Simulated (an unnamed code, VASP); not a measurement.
# Two plane-wave programs on GaN

INCAR

```
SYSTEM = GaN
  ALGO = Normal
  EDIFF = 1E-7
  EDIFFG = -0.002
  ENCUT = 520
  GGA_COMPAT = .False.
  IBRION = 2
  ISIF = 2
  ISMEAR = 0
  LASPH = .True.
  LCHARG = .False.
  LREAL = .False.
  LWAVE = .False.
  NELM = 120
  NELMIN = 4
  NSW = 60
  PREC = Accurate
  SIGMA = 0.02
```

The input KPOINTS:

```
k-points
0
Gamma
  10 10 10
  0 0 0
```

Contents of POSCAR:

```
GaN
1.0
    0.0000000000      2.1585462208      2.3358633304
    2.1585462208      0.0000000000      2.3358633304
    2.1585462208      2.1585462208      0.0000000000
Ga N
1 1
Direct
    0.0000000000      0.0000000000      0.0000000000
    0.2500000000      0.2500000000      0.2500000000
```

Input for the unnamed code:

```yaml
crystal:
  lattice:
    - [0.0, 2.1585462208, 2.3358633304]
    - [2.1585462208, 0.0, 2.3358633304]
    - [2.1585462208, 2.1585462208, 0.0]
  atoms:
    - { symbol: Ga, position: [0.0, 0.0, 0.0] }
    - { symbol: "N", position: [0.25, 0.25, 0.25] }
basis:
  ecutwfc: 420
kpoints:
  mp_grid: { grid: [10, 10, 10] }
hamiltonian:
  xc: lda
  pseudopotentials: { kind: paw, paw: { folder: soft_1 } }
scf:
  occupations: { method: gaussian, width: 0.02 }
output:
  forces: true
  stress: true
  eigenvalues: true
relax:
  adjacent_minimum: "off"
  f_tol: 0.002
  max_steps: 40
```

Change from the starting cell: strained cell.

Alike in both runs: task relaxation of the atoms; functional LDA; k mesh 10 × 10 × 10; occupations gaussian, width 0.02 eV; no spin polarisation.

|  | VASP | unnamed code |
| --- | --- | --- |
| version | VASP 6.6.1 | unnamed code |
| potentials or method | VASP PAW LDA potentials, release 64 (Ga_d, N) | scalar-relativistic, plane waves, PAW |
| plane-wave cutoff (eV) | 520 | 420 |
| valence electrons in the cell | 18 | 18 |

|  | VASP | unnamed code | unnamed code less VASP |
| --- | --- | --- | --- |
| gap on the k mesh at the Fermi level, each at its own relaxed structure (eV) | 1.91 | 1.90 | -0.011 |

The unnamed code warns that its potentials were made for another functional, while VASP's fit it. LDA's correlation is that of Perdew and Zunger in VASP and of Perdew and Wang (1992) in the unnamed code. The unnamed code's warnings: stress scf threshold loose.

Noted on VASP's run: the relaxation stopped at its first step, so nothing moved.

Cost of the runs:

- unnamed code: 0.82 s of wall time on 4 threads of an Intel Xeon 6975P-C (Granite Rapids), started by `dft run input.yaml --threads 4 --pin off --max-ram 10240MiB --backend cpu --events-out ev --progress --plain --runs-dir out`.

Each time is that of a single run on a host shared with other jobs, which can slow it. The unnamed code's time covers its whole relaxation. The unnamed code was a development build.
